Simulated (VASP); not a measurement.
# Si2MoN4 in VASP: single point with PBE

Aim: the single point of Si2MoN4 with PBE.

Everything below comes from runs of VASP 6.6.1. Logs are shortened: lines on timing, memory, paths and dates and some standing lists are left out, and cuts for length are marked.

### 1 The cell of the first run

The cell holds a sheet with vacuum, 7 atoms: a = 2.909 Å, b = 2.909 Å, c = 37.800 Å, α = 90.00°, β = 90.00°, γ = 120.00°.

### 2 Single point, PBE

Input file INCAR:

```
  PREC = Accurate
  ENCUT = 520
  EDIFF = 1E-6
  ISMEAR = 0
  SIGMA = 0.03
  LREAL = F
  LASPH = T
  NELM = 120
  ALGO = Normal
  ISIF = 2
  LWAVE = F
  LCHARG = T
  LDIPOL = T
  IDIPOL = 3
  DIPOL = 0.5 0.5 0.278
  GGA = PE
  LELF = T
  LVHAR = T
  LVACPOTAV = T
  NBANDS = 30
  GGA_COMPAT = F
  NELMDL = -8
```

Input file KPOINTS:

```
Automatic mesh
0
Gamma
  18 18 1
```

Input file POSCAR:

```
Si2MoN4
1.0
    2.9094747066      0.0000000000      0.0000000000
   -1.4547373533      2.5196790076      0.0000000000
    0.0000000000      0.0000000000     37.8000000028
N Si Mo
4 2 1
Direct
    0.3333333333      0.6666666667      0.1851363761
    0.6666666667      0.3333333333      0.2448104930
    0.6666666667      0.3333333333      0.3107450625
    0.3333333333      0.6666666667      0.3704191794
    0.6666666667      0.3333333333      0.1985743398
    0.6666666667      0.3333333333      0.3569812157
    0.0000000000      0.0000000000      0.2777777778
```

Potentials or basis: VASP PAW PBE potentials, release 64 (N, Si, Mo_sv).

Started as:

```
$ cat potpaw_PBE.64/N/POTCAR potpaw_PBE.64/Si/POTCAR potpaw_PBE.64/Mo_sv/POTCAR > POTCAR
$ mpirun -np 1 vasp_std > vasp.out
```

OUTCAR:

```text
PREC = Accurate
   ENCUT = 520
   EDIFF = 1E-6
   ISMEAR = 0
   LREAL = F
   LASPH = T
   NELM = 120
   ISIF = 2
   GGA = PE
   NELMDL = -8

 ion  position               nearest neighbor table
   1  0.333  0.667  0.185-   5 1.75   5 1.75   5 1.75
   2  0.667  0.333  0.245-   5 1.75   7 2.09   7 2.09   7 2.09
   3  0.667  0.333  0.311-   6 1.75   7 2.09   7 2.09   7 2.09
   4  0.333  0.667  0.370-   6 1.75   6 1.75   6 1.75
   5  0.667  0.333  0.199-   2 1.75   1 1.75   1 1.75   1 1.75
   6  0.667  0.333  0.357-   3 1.75   4 1.75   4 1.75   4 1.75
   7  0.000  0.000  0.278-   3 2.09   3 2.09   3 2.09   2 2.09   2 2.09   2 2.09

  LATTYP: Found a hexagonal cell.
 ALAT       =     2.9094747066
 C/A-ratio  =    12.9920359565

  Lattice vectors:

 A1 = (   2.9094747066,   0.0000000000,   0.0000000000)
 A2 = (  -1.4547373533,   2.5196790076,   0.0000000000)
 A3 = (   0.0000000000,   0.0000000000,  37.8000000028)

Analysis of symmetry for initial positions (statically):
=====================================================================
 Subroutine PRICEL returns:
 Original cell was already a primitive cell.

 Routine SETGRP: Setting up the symmetry group for a
 hexagonal supercell.

 Subroutine GETGRP returns: Found 12 space group operations
 (whereof  6 operations were pure point group operations)
 out of a pool of 24 trial point group operations.

The static configuration has the point symmetry C_3v.
 The point group associated with its full space group is D_3h.

Analysis of symmetry for dynamics (positions and initial velocities):
=====================================================================
 Subroutine PRICEL returns:
 Original cell was already a primitive cell.

 Routine SETGRP: Setting up the symmetry group for a
 hexagonal supercell.

 Subroutine GETGRP returns: Found 12 space group operations
 (whereof  6 operations were pure point group operations)
 out of a pool of 24 trial point group operations.

The dynamic configuration has the point symmetry C_3v.
 The point group associated with its full space group is D_3h.

 Subroutine INISYM returns: Found 12 space group operations
 (whereof  6 operations are pure point group operations),
 and found     1 'primitive' translations

----------------------------------------------------------------------------------------

                                     Primitive cell

  volume of cell :     277.1096

  direct lattice vectors                    reciprocal lattice vectors
     2.909474707  0.000000000  0.000000000     0.343704655  0.198437975  0.000000000
    -1.454737353  2.519679008  0.000000000     0.000000000  0.396875950  0.000000000
     0.000000000  0.000000000 37.800000003     0.000000000  0.000000000  0.026455026

  length of vectors
     2.909474707  2.909474707 37.800000003     0.396875950  0.396875950  0.026455026

  position of ions in fractional coordinates (direct lattice)
     0.333333333  0.666666667  0.185136376
     0.666666667  0.333333333  0.244810493
     0.666666667  0.333333333  0.310745062
     0.333333333  0.666666667  0.370419179
     0.666666667  0.333333333  0.198574340
     0.666666667  0.333333333  0.356981216
     0.000000000  0.000000000  0.277777778

  ion indices of the primitive-cell ions
   primitive index   ion index
                 1           1
                 2           2
                 3           3
                 4           4
                 5           5
                 6           6
                 7           7

----------------------------------------------------------------------------------------

 KPOINTS: Automatic mesh

Automatic generation of k-mesh.
 Grid dimensions read from file:
 generate k-points for:   18   18    1

 Generating k-lattice:

  Cartesian coordinates                     Fractional coordinates (reciprocal lattice)
     0.019094703  0.011024332  0.000000000     0.055555556  0.000000000  0.000000000
     0.000000000  0.022048664  0.000000000     0.000000000  0.055555556  0.000000000
     0.000000000  0.000000000  0.026455026     0.000000000  0.000000000  1.000000000

  Length of vectors
     0.022048664  0.022048664  0.026455026

  Shift w.r.t. Gamma in fractional coordinates (k-lattice)
     0.000000000  0.000000000  0.000000000

 Subroutine IBZKPT returns following result:
 ===========================================

 Found     37 irreducible k-points:

 Following reciprocal coordinates:
            Coordinates               Weight
  0.000000  0.000000  0.000000      1.000000
  0.055556  0.000000  0.000000      6.000000
  0.111111  0.000000  0.000000      6.000000
  0.166667  0.000000  0.000000      6.000000
  0.222222  0.000000  0.000000      6.000000
  0.277778  0.000000  0.000000      6.000000
[... 16 lines left out ...]
  0.333333  0.111111  0.000000     12.000000
  0.388889  0.111111  0.000000     12.000000
 [... further k-points ...]
   k-points           NKPTS =     37   k-points in BZ     NKDIM =     37   number of bands    NBANDS=     30
   number of dos      NEDOS =    301   number of ions     NIONS =      7
   total plane-waves  NPLWV = 165888
   dimension x,y,z NGX =    24 NGY =   24 NGZ =  288
   dimension x,y,z NGXF=    48 NGYF=   48 NGZF=  576
   ions per type =               4   2   1
   NGX,Y,Z   is equivalent  to a cutoff of  13.71, 13.71, 12.67 a.u.
   NGXF,Y,Z  is equivalent  to a cutoff of  27.43, 27.43, 25.33 a.u.
 SYSTEM =  unknown system
   PREC   = accura    normal or accurate (medium, high low for compatibility)
   ISTART =      0    job   : 0-new  1-cont  2-samecut
   ICHARG =      2    charge: 1-file 2-atom 10-const
   ISPIN  =      1    spin polarized calculation?
   LNONCOLLINEAR =      F non collinear calculations
   LSORBIT =      F    spin-orbit coupling
   LASPH  =      T    aspherical Exc in radial PAW
   ENCUT  =  520.0 eV  38.22 Ry    6.18 a.u.   5.41  5.41 70.28*2*pi/ulx,y,z
   NELM   =    120;   NELMIN=  2; NELMDL= -8     # of ELM steps
   EDIFF  = 0.1E-05   stopping-criterion for ELM
   LREAL  =      F    real-space projection
   EDIFFG = 0.1E-04   stopping-criterion for IOM
   NSW    =      0    number of steps for IOM
   IBRION =     -1    ionic relax: 0-MD 1-quasi-New 2-CG
   NFREE  =      0    steps in history (QN), initial steepest desc. (CG)
   ISIF   =      2    stress and relaxation
   ISYM   =      2    0-nonsym 1-usesym 2-fastsym
   POTIM  = 0.5000    time-step for ionic-motion
   TEBEG  =    0.0;   TEEND  =   0.0 temperature during run
   PSTRESS=    0.0 pullay stress
   NELECT =      42.0000    total number of electrons
   NUPDOWN=      -1.0000    fix difference up-down
   EMIN   =  10.00;   EMAX   =-10.00  energy-range for DOS
   EFERMI =   0.00;   METHOD = LEGACY
   ISMEAR =     0;   SIGMA  =   0.03  broadening in eV -4-tet -1-fermi 0-gaus
   EFERMI_NEDOS =   21; number of points for ismear=-14 and -15
   IALGO  =     38    algorithm
   IMIX   =      4    mixing-type and parameters
     AMIX     =   0.40;   BMIX     =  1.00
     AMIX_MAG =   1.60;   BMIX_MAG =  1.00
  volume/ion in A,a.u.               =      39.59       267.15
  Fermi-wavevector in a.u.,A,eV,Ry     =   0.872852  1.649452 10.365885  0.761871
  Thomas-Fermi vector in A             =   1.992160
   LORBIT       =      0    0 simple, 1 ext, 2 COOP (PROOUT), +10 PAW based schemes
   GGA     = PE    functional components
   LHFCALC =     F    Hartree Fock is set to
   AEXX    =    0.0000 exact exchange contribution
   IVDW    =     0    specifies the selected vdW correction
   LEPSILON=     F    determine dielectric tensor
   LRPA    =     F    only Hartree local field effects (RPA)
 non-spin polarized calculation
 Gauss-broadening in eV      SIGMA  =   0.03
  energy-cutoff  :      520.00
  volume of cell :      277.11
 maximum number of plane-waves:      7593
 NGX is ok and might be reduce to    24

 number of electron      42.0000000 magnetization

 dipolmoment           0.000000      0.000000      0.000000 electrons x Angstroem

 Free energy of the ion-electron system (eV)
  ---------------------------------------------------
  ext. energy  EPLUGINS =         0.00000000
  ---------------------------------------------------
  free energy    TOTEN  =       -61.73367111 eV

  energy without entropy =      -61.73367111  energy(sigma->0) =      -61.73367111

 E-fermi :  -1.5757     XC(G=0):  -3.3174

 val. band max:       -1.7101279368   @ k =   0.0000   0.0000   0.0000
 cond. band min:       0.0210438309   @ k =   0.3333   0.3333   0.0000
 fundamental gap:      1.7311717676
 Fermi energy:        -1.5757126538

 k-point     1 :       0.0000    0.0000    0.0000
  band No.  band energies     occupation
      1     -63.0905      2.00000
      2     -37.2011      2.00000
      3     -36.8050      2.00000
      4     -36.8050      2.00000
      5     -20.4433      2.00000
      6     -20.3451      2.00000
[... 22 lines left out ...]
     29       3.4521      0.00000
     30       3.6987      0.00000

 k-point     2 :       0.0556    0.0000    0.0000
  band No.  band energies     occupation
      1     -63.0870      2.00000
      2     -37.1954      2.00000
      3     -36.8336      2.00000
      4     -36.8111      2.00000
      5     -20.3925      2.00000
      6     -20.2965      2.00000
[... 22 lines left out ...]
     29       3.5421      0.00000
     30       3.7744      0.00000

 k-point     3 :       0.1111    0.0000    0.0000
  band No.  band energies     occupation
      1     -63.0769      2.00000
      2     -37.1790      2.00000
      3     -36.9153      2.00000
      4     -36.8287      2.00000
      5     -20.2417      2.00000
      6     -20.1524      2.00000
[... 22 lines left out ...]
     29       3.7905      0.00000
     30       3.9982      0.00000

 k-point     4 :       0.1667    0.0000    0.0000
  band No.  band energies     occupation
      1     -63.0613      2.00000
      2     -37.1537      2.00000
      3     -37.0389      2.00000
      4     -36.8555      2.00000
      5     -19.9962      2.00000
      6     -19.9177      2.00000
[... 22 lines left out ...]
     29       4.0599      0.00000
     30       4.3386      0.00000

 k-point     5 :       0.2222    0.0000    0.0000
  band No.  band energies     occupation
      1     -63.0422      2.00000
      2     -37.1877      2.00000
      3     -37.1225      2.00000
      4     -36.8883      2.00000
      5     -19.6658      2.00000
      6     -19.6015      2.00000
[... 22 lines left out ...]
     29       4.2814      0.00000
     30       4.8231      0.00000
[... 526 lines left out ...]
     29       4.7626      0.00000
     30       5.6555      0.00000

 k-point    22 :       0.2778    0.1111    0.0000
  band No.  band energies     occupation
      1     -62.9974      2.00000
      2     -37.4826      2.00000
      3     -37.0492      2.00000
      4     -37.0085      2.00000
      5     -18.7060      2.00000
      6     -18.6837      2.00000
[... 22 lines left out ...]
     29       5.3007      0.00000
     30       6.1479      0.00000

 k-point    23 :       0.3333    0.1111    0.0000
  band No.  band energies     occupation
      1     -62.9826      2.00000
      2     -37.5819      2.00000
      3     -37.0426      2.00000
      4     -37.0249      2.00000
      5     -18.2789      2.00000
      6     -18.2767      2.00000
[... 22 lines left out ...]
     29       5.7169      0.00000
     30       6.4368      0.00000

 k-point    24 :       0.3889    0.1111    0.0000
  band No.  band energies     occupation
      1     -62.9729      2.00000
      2     -37.6460      2.00000
      3     -37.0647      2.00000
      4     -37.0089      2.00000
      5     -17.9485      2.00000
      6     -17.9342      2.00000
[... 22 lines left out ...]
     29       5.9287      0.00000
     30       6.7650      0.00000

 [... further k-points ...]

------------------------ aborting loop because EDIFF is reached ----------------------------------------

  FORCE on cell =-STRESS in cart. coord.  units (eV):
  Direction    XX          YY          ZZ          XY          YZ          ZX
  --------------------------------------------------------------------------------------
  -------------------------------------------------------------------------------------
  Total        0.0214004      0.0214004     -0.0028350      0.0000000      0.0000000      0.0000000
  in kB        0.1237319      0.1237319     -0.0163913      0.0000000      0.0000000      0.0000000
  external PRESSURE =       0.0770242 kB  Pullay stress =       0.0000000 kB

 VOLUME and BASIS-vectors are now :
 -----------------------------------------------------------------------------
  energy-cutoff  :      520.00
  volume of cell :      277.11
      direct lattice vectors                 reciprocal lattice vectors
     2.909474707  0.000000000  0.000000000     0.343704655  0.198437975  0.000000000
    -1.454737353  2.519679008  0.000000000     0.000000000  0.396875950  0.000000000
     0.000000000  0.000000000 37.800000003     0.000000000  0.000000000  0.026455026

 POSITION                                       TOTAL-FORCE (eV/Angst)
 -----------------------------------------------------------------------------------
     -0.00000      1.67979      6.99816         0.000000     -0.000000      0.013883
      1.45474      0.83989      9.25384        -0.000000      0.000000     -0.036054
      1.45474      0.83989     11.74616        -0.000000      0.000000      0.036054
     -0.00000      1.67979     14.00184         0.000000     -0.000000     -0.013883
      1.45474      0.83989      7.50611        -0.000000      0.000000     -0.011886
      1.45474      0.83989     13.49389        -0.000000      0.000000      0.011886
      0.00000      0.00000     10.50000        -0.000000      0.000000     -0.000000
 -----------------------------------------------------------------------------------
    total drift:                                0.000000     -0.000000      0.000010

  FREE ENERGIE OF THE ION-ELECTRON SYSTEM (eV)
  ---------------------------------------------------
  free  energy   TOTEN  =       -61.7336711136 eV

  energy  without entropy=      -61.7336711136  energy(sigma->0) =      -61.73367111

 vacuum level on the upper side and lower side of the slab         3.649         3.649
```

It took 13 min on 1 thread of Oxide Virtual Turin-like, shared host; peak memory 0.56 GiB.

Results:

```
Free energy            : -61.7337 eV
Largest force          : 0.036 eV/Å
Band gap on the k mesh : 1.73 eV (least direct gap 2.05 eV)
```

Forces in eV/Å, atoms in the order of the input:
```
N    0.000  0.000  0.014
N    0.000  0.000 -0.036
N    0.000  0.000  0.036
N    0.000  0.000 -0.014
Si   0.000  0.000 -0.012
Si   0.000  0.000  0.012
Mo   0.000  0.000  0.000
```
